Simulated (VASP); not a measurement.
# GaSb (F-43m) in VASP: further runs

GaSb is run at these levels: PBEsol; tasks: single point.

Program: VASP 6.6.1. These are calculated values, not measurements. Logs are shortened: lines on timing, memory, paths and dates and some standing lists are left out, and cuts for length are marked.

### 1 The cell of the first run

Symmetry: F-43m, No. 216, cubic system. Conventional cell: a = 6.111 Å, b = 6.111 Å, c = 6.111 Å, α = 90.00°, β = 90.00°, γ = 90.00°. Within 3.5 Å of Ga (site symmetry -43m) lie 4 Sb at 2.65 Å. Within 3.5 Å of Sb (site symmetry -43m) lie 4 Ga at 2.65 Å.

### 2 Single point, PBEsol

INCAR

```
SYSTEM = GaSb
PREC = Accurate
ENCUT = 500
EDIFF = 1E-6
ISMEAR = 0
SIGMA = 0.01
LREAL = .FALSE.
LASPH = .TRUE.
NELM = 120
ALGO = Normal
ISIF = 2
LWAVE = .FALSE.
LCHARG = .FALSE.
GGA = PS
NBANDS = 16
GGA_COMPAT = .FALSE.
```

KPOINTS

```
Automatic mesh
0
G
  10 10 10
  0 0 0
```

POSCAR

```
GaSb
1.0
    0.0000000000      3.0556103173      3.0556103173
    3.0556103173      0.0000000000      3.0556103173
    3.0556103173      3.0556103173      0.0000000000
Ga Sb
1 1
Direct
    0.0000000000      0.0000000000      0.0000000000
    0.2500000000      0.2500000000      0.2500000000
```

Potentials or basis: VASP PAW PBE potentials, release 64 (Ga_d, Sb).

Command:

```
$ cat potpaw_PBE.64/Ga_d/POTCAR potpaw_PBE.64/Sb/POTCAR > POTCAR
$ mpirun -np 1 vasp_std > vasp.out
```

OUTCAR:

```text
SYSTEM = GaSb
   PREC = Accurate
   ENCUT = 500
   EDIFF = 1E-6
   ISMEAR = 0
   LREAL = .FALSE.
   LASPH = .TRUE.
   NELM = 120
   ISIF = 2
   GGA = PS

 ion  position               nearest neighbor table
   1  0.000  0.000  0.000-   2 2.65   2 2.65   2 2.65   2 2.65
   2  0.250  0.250  0.250-   1 2.65   1 2.65   1 2.65   1 2.65

  LATTYP: Found a face centered cubic cell.
 ALAT       =     6.1112206346

  Lattice vectors:

 A1 = (   0.0000000000,   3.0556103173,   3.0556103173)
 A2 = (   3.0556103173,   0.0000000000,   3.0556103173)
 A3 = (   3.0556103173,   3.0556103173,   0.0000000000)

Analysis of symmetry for initial positions (statically):
=====================================================================
 Subroutine PRICEL returns:
 Original cell was already a primitive cell.

 Routine SETGRP: Setting up the symmetry group for a
 face centered cubic supercell.

 Subroutine GETGRP returns: Found 24 space group operations
 (whereof 24 operations were pure point group operations)
 out of a pool of 48 trial point group operations.

The static configuration has the point symmetry T_d .

Analysis of symmetry for dynamics (positions and initial velocities):
=====================================================================
 Subroutine PRICEL returns:
 Original cell was already a primitive cell.

 Routine SETGRP: Setting up the symmetry group for a
 face centered cubic supercell.

 Subroutine GETGRP returns: Found 24 space group operations
 (whereof 24 operations were pure point group operations)
 out of a pool of 48 trial point group operations.

The dynamic configuration has the point symmetry T_d .

 Subroutine INISYM returns: Found 24 space group operations
 (whereof 24 operations are pure point group operations),
 and found     1 'primitive' translations

----------------------------------------------------------------------------------------

                                     Primitive cell

  volume of cell :      57.0590

  direct lattice vectors                    reciprocal lattice vectors
     0.000000000  3.055610317  3.055610317    -0.163633431  0.163633431  0.163633431
     3.055610317  0.000000000  3.055610317     0.163633431 -0.163633431  0.163633431
     3.055610317  3.055610317  0.000000000     0.163633431  0.163633431 -0.163633431

  length of vectors
     4.321285552  4.321285552  4.321285552     0.283421416  0.283421416  0.283421416

  position of ions in fractional coordinates (direct lattice)
     0.000000000  0.000000000  0.000000000
     0.250000000  0.250000000  0.250000000

  ion indices of the primitive-cell ions
   primitive index   ion index
                 1           1
                 2           2

----------------------------------------------------------------------------------------

 KPOINTS: Automatic mesh

Automatic generation of k-mesh.
 Grid dimensions read from file:
 generate k-points for:   10   10   10

 Generating k-lattice:

  Cartesian coordinates                     Fractional coordinates (reciprocal lattice)
    -0.016363343  0.016363343  0.016363343     0.100000000  0.000000000  0.000000000
     0.016363343 -0.016363343  0.016363343     0.000000000  0.100000000  0.000000000
     0.016363343  0.016363343 -0.016363343     0.000000000  0.000000000  0.100000000

  Length of vectors
     0.028342142  0.028342142  0.028342142

  Shift w.r.t. Gamma in fractional coordinates (k-lattice)
     0.000000000  0.000000000  0.000000000

 Subroutine IBZKPT returns following result:
 ===========================================

 Found     47 irreducible k-points:

 Following reciprocal coordinates:
            Coordinates               Weight
  0.000000  0.000000  0.000000      1.000000
  0.100000  0.000000  0.000000      8.000000
  0.200000  0.000000  0.000000      8.000000
  0.300000  0.000000  0.000000      8.000000
  0.400000  0.000000  0.000000      8.000000
  0.500000  0.000000  0.000000      4.000000
[... 16 lines left out ...]
  0.300000  0.300000  0.000000      6.000000
  0.400000  0.300000  0.000000     24.000000
 [... further k-points ...]
   k-points           NKPTS =     47   k-points in BZ     NKDIM =     47   number of bands    NBANDS=     16
   number of dos      NEDOS =    301   number of ions     NIONS =      2
   total plane-waves  NPLWV =  32768
   dimension x,y,z NGX =    32 NGY =   32 NGZ =   32
   dimension x,y,z NGXF=    64 NGYF=   64 NGZF=   64
   ions per type =               1   1
   NGX,Y,Z   is equivalent  to a cutoff of  12.31, 12.31, 12.31 a.u.
   NGXF,Y,Z  is equivalent  to a cutoff of  24.62, 24.62, 24.62 a.u.
 SYSTEM =  GaSb
   PREC   = accura    normal or accurate (medium, high low for compatibility)
   ISTART =      0    job   : 0-new  1-cont  2-samecut
   ICHARG =      2    charge: 1-file 2-atom 10-const
   ISPIN  =      1    spin polarized calculation?
   LNONCOLLINEAR =      F non collinear calculations
   LSORBIT =      F    spin-orbit coupling
   LASPH  =      T    aspherical Exc in radial PAW
   ENCUT  =  500.0 eV  36.75 Ry    6.06 a.u.   7.88  7.88  7.88*2*pi/ulx,y,z
   NELM   =    120;   NELMIN=  2; NELMDL= -5     # of ELM steps
   EDIFF  = 0.1E-05   stopping-criterion for ELM
   LREAL  =      F    real-space projection
   EDIFFG = 0.1E-04   stopping-criterion for IOM
   NSW    =      0    number of steps for IOM
   IBRION =     -1    ionic relax: 0-MD 1-quasi-New 2-CG
   NFREE  =      0    steps in history (QN), initial steepest desc. (CG)
   ISIF   =      2    stress and relaxation
   ISYM   =      2    0-nonsym 1-usesym 2-fastsym
   POTIM  = 0.5000    time-step for ionic-motion
   TEBEG  =    0.0;   TEEND  =   0.0 temperature during run
   PSTRESS=    0.0 pullay stress
   NELECT =      18.0000    total number of electrons
   NUPDOWN=      -1.0000    fix difference up-down
   EMIN   =  10.00;   EMAX   =-10.00  energy-range for DOS
   EFERMI =   0.00;   METHOD = LEGACY
   ISMEAR =     0;   SIGMA  =   0.01  broadening in eV -4-tet -1-fermi 0-gaus
   EFERMI_NEDOS =   21; number of points for ismear=-14 and -15
   IALGO  =     38    algorithm
   IMIX   =      4    mixing-type and parameters
     AMIX     =   0.40;   BMIX     =  1.00
     AMIX_MAG =   1.60;   BMIX_MAG =  1.00
  volume/ion in A,a.u.               =      28.53       192.53
  Fermi-wavevector in a.u.,A,eV,Ry     =   1.114443  2.105991 16.898195  1.241982
  Thomas-Fermi vector in A             =   2.251038
   LORBIT       =      0    0 simple, 1 ext, 2 COOP (PROOUT), +10 PAW based schemes
   GGA     = PS    functional components
   LHFCALC =     F    Hartree Fock is set to
   AEXX    =    0.0000 exact exchange contribution
   IVDW    =     0    specifies the selected vdW correction
   LEPSILON=     F    determine dielectric tensor
   LRPA    =     F    only Hartree local field effects (RPA)
 non-spin polarized calculation
 Gauss-broadening in eV      SIGMA  =   0.01
  energy-cutoff  :      500.00
  volume of cell :       57.06
 maximum number of plane-waves:      1460
   NGX = 15   NGY = 15   NGZ = 15

 number of electron      17.9999985 magnetization

 Free energy of the ion-electron system (eV)
  ---------------------------------------------------
  ext. energy  EPLUGINS =         0.00000000
  ---------------------------------------------------
  free energy    TOTEN  =        -8.15331207 eV

  energy without entropy =       -8.15330081  energy(sigma->0) =       -8.15330644

 E-fermi :   4.7741     XC(G=0):  -9.2812

 val. band max:        4.7644715210   @ k =   0.0000   0.0000   0.0000
 cond. band min:       4.7786776545   @ k =   0.0000   0.0000   0.0000
 fundamental gap:      0.0142061334
 Fermi energy:         4.7741110635

 k-point     1 :       0.0000    0.0000    0.0000
  band No.  band energies     occupation
      1     -10.2399      2.00000
      2     -10.2399      2.00000
      3     -10.2399      2.00000
      4     -10.1890      2.00000
      5     -10.1890      2.00000
      6      -6.7624      2.00000
[... 8 lines left out ...]
     15      13.3713      0.00000
     16      13.3713      0.00000

 k-point     2 :       0.1000    0.0000    0.0000
  band No.  band energies     occupation
      1     -10.2427      2.00000
      2     -10.2387      2.00000
      3     -10.2387      2.00000
      4     -10.1892      2.00000
      5     -10.1892      2.00000
      6      -6.6589      2.00000
[... 8 lines left out ...]
     15      12.6954      0.00000
     16      12.6954      0.00000

 k-point     3 :       0.2000    0.0000    0.0000
  band No.  band energies     occupation
      1     -10.2500      2.00000
      2     -10.2356      2.00000
      3     -10.2356      2.00000
      4     -10.1894      2.00000
      5     -10.1894      2.00000
      6      -6.3576      2.00000
[... 8 lines left out ...]
     15      12.2601      0.00000
     16      12.2601      0.00000

 k-point     4 :       0.3000    0.0000    0.0000
  band No.  band energies     occupation
      1     -10.2589      2.00000
      2     -10.2322      2.00000
      3     -10.2322      2.00000
      4     -10.1894      2.00000
      5     -10.1894      2.00000
      6      -5.8956      2.00000
[... 8 lines left out ...]
     15      12.5676      0.00000
     16      12.5676      0.00000
[... 324 lines left out ...]
 k-point    22 :      -0.2000    0.2000    0.0000
  band No.  band energies     occupation
      1     -10.2623      2.00000
      2     -10.2308      2.00000
      3     -10.2291      2.00000
      4     -10.1910      2.00000
      5     -10.1890      2.00000
      6      -5.7317      2.00000
[... 8 lines left out ...]
     15      13.5078      0.00000
     16      14.0451      0.00000

 k-point    23 :       0.3000    0.3000    0.0000
  band No.  band energies     occupation
      1     -10.2717      2.00000
      2     -10.2235      2.00000
      3     -10.2235      2.00000
      4     -10.1966      2.00000
      5     -10.1862      2.00000
      6      -5.5731      2.00000
[... 8 lines left out ...]
     15      14.5295      0.00000
     16      14.6905      0.00000

 k-point    24 :       0.4000    0.3000    0.0000
  band No.  band energies     occupation
      1     -10.2770      2.00000
      2     -10.2210      2.00000
      3     -10.2204      2.00000
      4     -10.1977      2.00000
      5     -10.1860      2.00000
      6      -5.1426      2.00000
[... 8 lines left out ...]
     15      15.1093      0.00000
     16      15.1485      0.00000

 [... further k-points ...]
[... 5 lines left out ...]
  --------------------------------------------------------------------------------------
  -------------------------------------------------------------------------------------
  Total        0.0278107      0.0278107      0.0278107     -0.0000000      0.0000000      0.0000000
  in kB        0.7809070      0.7809070      0.7809070     -0.0000000      0.0000000      0.0000000
  external PRESSURE =       0.7809070 kB  Pullay stress =       0.0000000 kB

 VOLUME and BASIS-vectors are now :
 -----------------------------------------------------------------------------
  energy-cutoff  :      500.00
  volume of cell :       57.06
      direct lattice vectors                 reciprocal lattice vectors
     0.000000000  3.055610317  3.055610317    -0.163633431  0.163633431  0.163633431
     3.055610317  0.000000000  3.055610317     0.163633431 -0.163633431  0.163633431
     3.055610317  3.055610317  0.000000000     0.163633431  0.163633431 -0.163633431

 POSITION                                       TOTAL-FORCE (eV/Angst)
 -----------------------------------------------------------------------------------
      0.00000      0.00000      0.00000         0.000000      0.000000      0.000000
      1.52781      1.52781      1.52781        -0.000000     -0.000000     -0.000000
 -----------------------------------------------------------------------------------
    total drift:                                0.000000      0.000000      0.000000

  FREE ENERGIE OF THE ION-ELECTRON SYSTEM (eV)
  ---------------------------------------------------
  free  energy   TOTEN  =        -8.1533120737 eV

  energy  without entropy=       -8.1533008106  energy(sigma->0) =       -8.15330644
```

Run time: 25 s. Hardware: 1 thread of Intel Xeon 8481C, shared host; peak memory 0.2 GiB.

Results:

- Free energy: -8.1533 eV
- Pressure: 0.1 GPa
- Band gap on the k mesh: 0.01 eV

Caveat: semilocal functionals underestimate gaps, and a narrow one can read as zero; the PAW data sets were made with another functional, which shifts forces and pressure a little; spin-orbit coupling is left out, which moves the levels of the heavy elements. A k mesh can miss the band edges.

### 3 Single point, PBEsol

INCAR

```
ALGO = Normal ; EDIFF = 1E-6
ENCUT = 500 ; GGA = PS
GGA_COMPAT = False ; ISIF = 2
ISMEAR = 0 ; LASPH = True
LCHARG = False ; LREAL = False
LWAVE = False ; NBANDS = 16
NELM = 120 ; PREC = Accurate
SIGMA = 0.01
```

KPOINTS

```
k-points
0
Gamma
  10 10 10
```

POSCAR is that of step 2.

Potentials or basis: VASP PAW PBE potentials, release 64 (Ga_d, Sb).

Command:

```
$ cat potpaw_PBE.64/Ga_d/POTCAR potpaw_PBE.64/Sb/POTCAR > POTCAR
$ mpirun -np 1 vasp_std > vasp.out
```

It took 20 s on 1 thread of Intel Xeon 8481C, shared host; peak memory 0.2 GiB.

The run converged. Its results:

```
Free energy            : -8.1533 eV
Pressure               : 0.1 GPa
Band gap on the k mesh : 0.01 eV
```

Levels at points of the mesh, in eV from the valence-band top:
```tsv
k point	band 5	band 6	band 7	band 8	band 9	band 10	band 11	band 12	band 13	band 14
(0.00, 0.00, 0.00)	-14.95	-11.53	0.00	0.00	0.00	0.01	2.76	2.76	2.76	5.63
(0.50, 0.00, 0.00)	-14.95	-9.89	-6.41	-1.16	-1.16	0.35	3.72	3.72	6.32	9.27
(0.50, 0.50, 0.00)	-14.95	-9.05	-6.85	-2.60	-2.60	0.84	1.15	8.69	8.69	10.01
```

Caveat: semilocal functionals underestimate gaps, and a narrow one can read as zero; the PAW data sets were made with another functional, which shifts forces and pressure a little; spin-orbit coupling is left out, which moves the levels of the heavy elements. A k mesh can miss the band edges.
